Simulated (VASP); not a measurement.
TlCl:

```
CELL_PARAMETERS angstrom
3.83400 0.00000 0.00000
0.00000 3.83400 0.00000
0.00000 0.00000 3.83400
ATOMIC_POSITIONS crystal
Tl 0.00000 0.00000 0.00000
Cl 0.50000 0.50000 0.50000
```

* Program: VASP 6.6.1
* Task: relaxation of cell and atoms
* Functional: PBE
* Potentials or basis: VASP PAW PBE potentials, release 64 (Tl_d, Cl)
* Cutoff: 500 eV
* k mesh: 7 × 7 × 7
* Occupations: fermi-dirac, width 0.05 eV
* Spin: no spin polarisation

At the start: pressure 1.2 GPa; volume 28.18 Å³/atom.

Problem. Where does the relaxation end?

Solution. Over 3 steps the energy falls by 4.9 meV/atom and the volume is 29.60 Å³/atom (+5.0 %); space group Pm-3m (No. 221, to 0.05 Å).

Step by step:
```
step  energy change (eV)  largest force (eV/Å)  pressure (GPa)  volume (Å³)
   1              0.0000                0.0000            1.20        56.36
   2             -0.0086                0.0000            0.40        58.10
   3             -0.0099                0.0000           -0.03        59.20
```

Final structure:
```cif
data_structure
_symmetry_space_group_name_H-M 'P 1'
_symmetry_Int_Tables_number 1
_cell_length_a 3.8973
_cell_length_b 3.8973
_cell_length_c 3.8973
_cell_angle_alpha 90.000
_cell_angle_beta 90.000
_cell_angle_gamma 90.000
_cell_volume 59.20
loop_
_atom_site_label
_atom_site_type_symbol
_atom_site_fract_x
_atom_site_fract_y
_atom_site_fract_z
_atom_site_occupancy
Tl1 Tl 0.00000 0.00000 0.00000 1
Cl1 Cl 0.50000 0.50000 0.50000 1
```

The PBE cell relaxation behind this (2 atoms in its input) took 16 s (wall time) on one MPI rank of Intel Xeon 6975P-C (Granite Rapids). The command was `mpirun -np 1 vasp_std > vasp.out`. The host was shared with other jobs.
